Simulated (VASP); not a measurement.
# Hf2TaN3 (P6/mmm) in VASP: single point with PBE

Aim: the single point of Hf2TaN3 with PBE.

Everything below comes from runs of VASP 6.6.1. Logs are shortened: lines on timing, memory, paths and dates and some standing lists are left out, and cuts for length are marked.

## Step 1: The cell of the first run

It takes space group P6/mmm (No. 191, hexagonal). The conventional cell has a = 5.627 Å, b = 5.627 Å, c = 2.937 Å, α = 90.00°, β = 90.00°, γ = 120.00°. Hf (site symmetry -6m2) has 6 N at 2.19 Å and 2 Hf at 2.94 Å within 3.0 Å. Within 3.9 Å of Ta (site symmetry 6/mmm) lie 2 Ta at 2.94 Å and 12 N at 3.17 Å and 6 Hf at 3.25 Å. N (site symmetry mmm) has 4 Hf at 2.19 Å and 6 N at 2.81 to 2.94 Å within 3.0 Å.

The cell was generated, and may not be a known phase.

## Step 2: Single point, PBE, collinear spin

INCAR

```
PREC = Accurate ; ENCUT = 600
EDIFF = 1E-6 ; ISMEAR = 0
SIGMA = 0.1 ; LREAL = False
LASPH = True ; NELM = 200
ALGO = Normal ; ISIF = 2
LWAVE = False ; LCHARG = True
ISPIN = 2 ; MAGMOM = 0 0 1 0 0 0
LORBIT = 11 ; LMAXMIX = 4
GGA = PE ; LELF = True
LVHAR = True ; NBANDS = 36
GGA_COMPAT = False
```

KPOINTS

```
Automatic mesh
0
Gamma
  6 6 6
```

POSCAR

```
Hf2TaN3
1.0
    5.6272864381      0.0000000000      0.0000000000
   -2.8136432191      4.8733730098      0.0000000000
    0.0000000000      0.0000000000      2.9369859778
Hf Ta N
2 1 3
Direct
    0.3333333333      0.6666666667      0.0000000000
    0.6666666667      0.3333333333      0.0000000000
    0.0000000000      0.0000000000      0.0000000000
    0.5000000000      0.0000000000      0.5000000000
    0.5000000000      0.5000000000      0.5000000000
    0.0000000000      0.5000000000      0.5000000000
```

Potentials or basis: VASP PAW PBE potentials, release 64 (Hf_pv, Ta_pv, N).

Started as:

```
cat potpaw_PBE.64/Hf_pv/POTCAR potpaw_PBE.64/Ta_pv/POTCAR potpaw_PBE.64/N/POTCAR > POTCAR
mpirun -np 1 vasp_std > vasp.out
```

OUTCAR:

```text
PREC = Accurate
   ENCUT = 600
   EDIFF = 1E-6
   ISMEAR = 0
   LREAL = False
   LASPH = True
   NELM = 200
   ISIF = 2
   ISPIN = 2
   LORBIT = 11
   GGA = PE

 ion  position               nearest neighbor table
   1  0.333  0.667  0.000-   6 2.19   6 2.19   4 2.19   4 2.19   5 2.19   5 2.19   2 3.25   3 3.25
                             2 3.25   3 3.25   3 3.25   2 3.25
   2  0.667  0.333  0.000-   6 2.19   6 2.19   4 2.19   4 2.19   5 2.19   5 2.19   1 3.25   3 3.25
                             1 3.25   3 3.25   3 3.25   1 3.25
   3  0.000  0.000  0.000-   1 3.25   2 3.25   2 3.25   1 3.25   2 3.25   1 3.25
   4  0.500  0.000  0.500-   1 2.19   2 2.19   1 2.19   2 2.19
   5  0.500  0.500  0.500-   1 2.19   2 2.19   1 2.19   2 2.19
   6  0.000  0.500  0.500-   1 2.19   2 2.19   1 2.19   2 2.19

  LATTYP: Found a hexagonal cell.
 ALAT       =     5.6272864381
 C/A-ratio  =     0.5219186921

  Lattice vectors:

 A1 = (   5.6272864381,   0.0000000000,   0.0000000000)
 A2 = (  -2.8136432191,   4.8733730098,   0.0000000000)
 A3 = (   0.0000000000,   0.0000000000,   2.9369859778)

Analysis of symmetry for initial positions (statically):
=====================================================================
 Subroutine PRICEL returns:
 Original cell was already a primitive cell.

 Routine SETGRP: Setting up the symmetry group for a
 hexagonal supercell.

 Subroutine GETGRP returns: Found 24 space group operations
 (whereof 24 operations were pure point group operations)
 out of a pool of 24 trial point group operations.

The static configuration has the point symmetry D_6h.

Analysis of symmetry for dynamics (positions and initial velocities):
=====================================================================
 Subroutine PRICEL returns:
 Original cell was already a primitive cell.

 Routine SETGRP: Setting up the symmetry group for a
 hexagonal supercell.

 Subroutine GETGRP returns: Found 24 space group operations
 (whereof 24 operations were pure point group operations)
 out of a pool of 24 trial point group operations.

The dynamic configuration has the point symmetry D_6h.

Analysis of structural, dynamic, and magnetic symmetry:
=====================================================================
 Subroutine PRICEL returns:
 Original cell was already a primitive cell.

 Routine SETGRP: Setting up the symmetry group for a
 hexagonal supercell.

 Subroutine GETGRP returns: Found 24 space group operations
 (whereof 24 operations were pure point group operations)
 out of a pool of 24 trial point group operations.

The overall configuration has the point symmetry D_6h.

 Subroutine INISYM returns: Found 24 space group operations
 (whereof 24 operations are pure point group operations),
 and found     1 'primitive' translations

----------------------------------------------------------------------------------------

                                     Primitive cell

  volume of cell :      80.5435

  direct lattice vectors                    reciprocal lattice vectors
     5.627286438  0.000000000  0.000000000     0.177705544  0.102598344  0.000000000
    -2.813643219  4.873373010  0.000000000     0.000000000  0.205196688  0.000000000
     0.000000000  0.000000000  2.936985978     0.000000000  0.000000000  0.340485112

  length of vectors
     5.627286438  5.627286438  2.936985978     0.205196688  0.205196688  0.340485112

  position of ions in fractional coordinates (direct lattice)
     0.333333333  0.666666667  0.000000000
     0.666666667  0.333333333  0.000000000
     0.000000000  0.000000000  0.000000000
     0.500000000  0.000000000  0.500000000
     0.500000000  0.500000000  0.500000000
     0.000000000  0.500000000  0.500000000

  ion indices of the primitive-cell ions
   primitive index   ion index
                 1           1
                 2           2
                 3           3
                 4           4
                 5           5
                 6           6

----------------------------------------------------------------------------------------
[... 50 lines left out ...]
  0.333333 -0.000000  0.500000      6.000000
 [... further k-points ...]
   k-points           NKPTS =     28   k-points in BZ     NKDIM =     28   number of bands    NBANDS=     36
   number of dos      NEDOS =    301   number of ions     NIONS =      6
   total plane-waves  NPLWV =  55296
   dimension x,y,z NGX =    48 NGY =   48 NGZ =   24
   dimension x,y,z NGXF=    96 NGYF=   96 NGZF=   48
   ions per type =               2   1   3
   NGX,Y,Z   is equivalent  to a cutoff of  14.18, 14.18, 13.59 a.u.
   NGXF,Y,Z  is equivalent  to a cutoff of  28.36, 28.36, 27.17 a.u.
 SYSTEM =  unknown system
   PREC   = accura    normal or accurate (medium, high low for compatibility)
   ISTART =      0    job   : 0-new  1-cont  2-samecut
   ICHARG =      2    charge: 1-file 2-atom 10-const
   ISPIN  =      2    spin polarized calculation?
   LNONCOLLINEAR =      F non collinear calculations
   LSORBIT =      F    spin-orbit coupling
   LASPH  =      T    aspherical Exc in radial PAW
   ENCUT  =  600.0 eV  44.10 Ry    6.64 a.u.  11.24 11.24  5.87*2*pi/ulx,y,z
   NELM   =    200;   NELMIN=  2; NELMDL= -5     # of ELM steps
   EDIFF  = 0.1E-05   stopping-criterion for ELM
   LREAL  =      F    real-space projection
   EDIFFG = 0.1E-04   stopping-criterion for IOM
   NSW    =      0    number of steps for IOM
   IBRION =     -1    ionic relax: 0-MD 1-quasi-New 2-CG
   NFREE  =      0    steps in history (QN), initial steepest desc. (CG)
   ISIF   =      2    stress and relaxation
   ISYM   =      2    0-nonsym 1-usesym 2-fastsym
   POTIM  = 0.5000    time-step for ionic-motion
   TEBEG  =    0.0;   TEEND  =   0.0 temperature during run
   PSTRESS=    0.0 pullay stress
   NELECT =      46.0000    total number of electrons
   NUPDOWN=      -1.0000    fix difference up-down
   EMIN   =  10.00;   EMAX   =-10.00  energy-range for DOS
   EFERMI =   0.00;   METHOD = LEGACY
   ISMEAR =     0;   SIGMA  =   0.10  broadening in eV -4-tet -1-fermi 0-gaus
   EFERMI_NEDOS =   21; number of points for ismear=-14 and -15
   IALGO  =     38    algorithm
   IMIX   =      4    mixing-type and parameters
     AMIX     =   0.40;   BMIX     =  1.00
     AMIX_MAG =   1.60;   BMIX_MAG =  1.00
  volume/ion in A,a.u.               =      13.42        90.59
  Fermi-wavevector in a.u.,A,eV,Ry     =   1.358263  2.566745 25.101101  1.844879
  Thomas-Fermi vector in A             =   2.485111
   LORBIT       =     11    0 simple, 1 ext, 2 COOP (PROOUT), +10 PAW based schemes
   GGA     = PE    functional components
   LHFCALC =     F    Hartree Fock is set to
   AEXX    =    0.0000 exact exchange contribution
   IVDW    =     0    specifies the selected vdW correction
   LEPSILON=     F    determine dielectric tensor
   LRPA    =     F    only Hartree local field effects (RPA)
 spin polarized calculation
 Gauss-broadening in eV      SIGMA  =   0.10
  energy-cutoff  :      600.00
  volume of cell :       80.54
 maximum number of plane-waves:      2706
 NGX is ok and might be reduce to    48
   NGX = 23   NGY = 23   NGZ = 11

 number of electron      46.0000005 magnetization      -0.0039335

 number of electron      46.0000005 magnetization       0.0004454

 Free energy of the ion-electron system (eV)
  ---------------------------------------------------
  ext. energy  EPLUGINS =         0.00000000
  ---------------------------------------------------
  free energy    TOTEN  =       -59.85729540 eV

  energy without entropy =      -59.83009631  energy(sigma->0) =      -59.84369585

 E-fermi :   5.5358     XC(G=0): -11.9442

 val. band max:        5.5320890002   @ k =   0.3333   0.1667   0.0000
 cond. band min:       5.6612892481   @ k =   0.3333  -0.0000   0.1667
 fundamental gap:      0.1292002478
 Fermi energy:         5.5358185296

 spin component 1

 k-point     1 :       0.0000    0.0000    0.0000
  band No.  band energies     occupation
      1     -29.7490      1.00000
      2     -29.7490      1.00000
      3     -29.1900      1.00000
      4     -24.8646      1.00000
      5     -24.8646      1.00000
      6     -24.5121      1.00000
[... 901 lines left out ...]
     34      12.3024      0.00000
     35      12.6246      0.00000

 [... further k-points ...]

 spin component 2

 k-point     1 :       0.0000    0.0000    0.0000
  band No.  band energies     occupation
      1     -29.7487      1.00000
      2     -29.7487      1.00000
      3     -29.1900      1.00000
      4     -24.8646      1.00000
      5     -24.8646      1.00000
      6     -24.5121      1.00000
[... 901 lines left out ...]
     34      12.3023      0.00000
     35      12.6247      0.00000

 [... further k-points ...]

 [bands above 35 left out]

------------------------ aborting loop because EDIFF is reached ----------------------------------------

  FORCE on cell =-STRESS in cart. coord.  units (eV):
  Direction    XX          YY          ZZ          XY          YZ          ZX
  --------------------------------------------------------------------------------------
  -------------------------------------------------------------------------------------
  Total       -0.7471558     -0.7471558     -1.0323357      0.0000000     -0.0000000      0.0000000
  in kB      -14.8624770    -14.8624770    -20.5352963      0.0000000     -0.0000000      0.0000000
  external PRESSURE =     -16.7534168 kB  Pullay stress =       0.0000000 kB

 VOLUME and BASIS-vectors are now :
 -----------------------------------------------------------------------------
  energy-cutoff  :      600.00
  volume of cell :       80.54
      direct lattice vectors                 reciprocal lattice vectors
     5.627286438  0.000000000  0.000000000     0.177705544  0.102598344  0.000000000
    -2.813643219  4.873373010  0.000000000     0.000000000  0.205196688  0.000000000
     0.000000000  0.000000000  2.936985978     0.000000000  0.000000000  0.340485112

 POSITION                                       TOTAL-FORCE (eV/Angst)
 -----------------------------------------------------------------------------------
     -0.00000      3.24892      0.00000        -0.000000      0.000000     -0.000000
      2.81364      1.62446      0.00000         0.000000     -0.000000      0.000000
      0.00000      0.00000      0.00000         0.000000      0.000000      0.000000
      2.81364      0.00000      1.46849         0.000000      0.000000      0.000000
      1.40682      2.43669      1.46849         0.000000      0.000000      0.000000
     -1.40682      2.43669      1.46849         0.000000      0.000000      0.000000
 -----------------------------------------------------------------------------------
    total drift:                               -0.000000      0.000000     -0.000000

  FREE ENERGIE OF THE ION-ELECTRON SYSTEM (eV)
  ---------------------------------------------------
  free  energy   TOTEN  =       -59.8572953994 eV

  energy  without entropy=      -59.8300963094  energy(sigma->0) =      -59.84369585

 total charge

# of ion       s       p       d       tot
------------------------------------------
    1        0.326   6.658   1.725   8.709
    2        0.326   6.658   1.725   8.709
    3        0.366   6.014   2.218   8.598
    4        1.270   2.413   0.000   3.682
    5        1.270   2.413   0.000   3.682
    6        1.270   2.413   0.000   3.682
--------------------------------------------------
tot          4.828  26.568   5.669  37.065

 magnetization (x)

# of ion       s       p       d       tot
------------------------------------------
    1        0.000   0.000   0.000   0.000
    2        0.000   0.000   0.000   0.000
    3        0.000   0.000   0.001   0.001
    4       -0.000  -0.000   0.000  -0.000
    5       -0.000  -0.000   0.000  -0.000
    6       -0.000  -0.000   0.000  -0.000
--------------------------------------------------
tot          0.000  -0.000   0.001   0.001
```

Wall time 24 min (1 thread of Oxide Virtual Turin-like, shared host); peak memory 0.34 GiB.

What came out:

* Free energy: -59.8573 eV
* Pressure: -1.7 GPa
* Band gap on the k mesh: zero (filled and empty bands overlap)
* Net moment: 0.00 μB per cell
* Valence electrons inside the program's atomic spheres: Hf 8.71; Ta 8.60; N 3.68

Levels at points of the mesh, in eV from the Fermi level:
Spin up:
| k point | band 20 | band 21 | band 22 | band 23 | band 24 | band 25 | band 26 | band 27 |
| --- | --- | --- | --- | --- | --- | --- | --- | --- |
| (0.00, 0.00, 0.00) | -1.40 | -1.40 | -1.04 | -0.95 | -0.33 | -0.33 | 1.67 | 2.43 |
| (0.50, 0.00, 0.00) | -2.36 | -1.96 | -1.37 | -0.89 | 0.25 | 1.77 | 2.14 | 2.71 |
| (0.00, 0.00, 0.50) | -2.25 | -0.27 | 0.58 | 0.58 | 0.97 | 0.97 | 1.21 | 1.21 |
| (0.50, 0.00, 0.50) | -2.32 | -1.72 | -0.81 | -0.78 | -0.22 | 0.80 | 1.03 | 2.17 |
Spin down:
```
           k point  band 21  band 22  band 23  band 24  band 25  band 26
(0.00, 0.00, 0.00)    -1.40    -1.04    -0.95    -0.33    -0.33     1.67
(0.50, 0.00, 0.00)    -1.96    -1.38    -0.89     0.25     1.77     2.14
(0.00, 0.00, 0.50)    -0.27     0.58     0.58     0.97     0.97     1.21
(0.50, 0.00, 0.50)    -1.72    -0.81    -0.78    -0.22     0.80     1.03
```

Caveat: spin-orbit coupling is left out, which moves the levels of the heavy elements.

The gap in the log of VASP goes by the Fermi energy; the results here count the filled bands.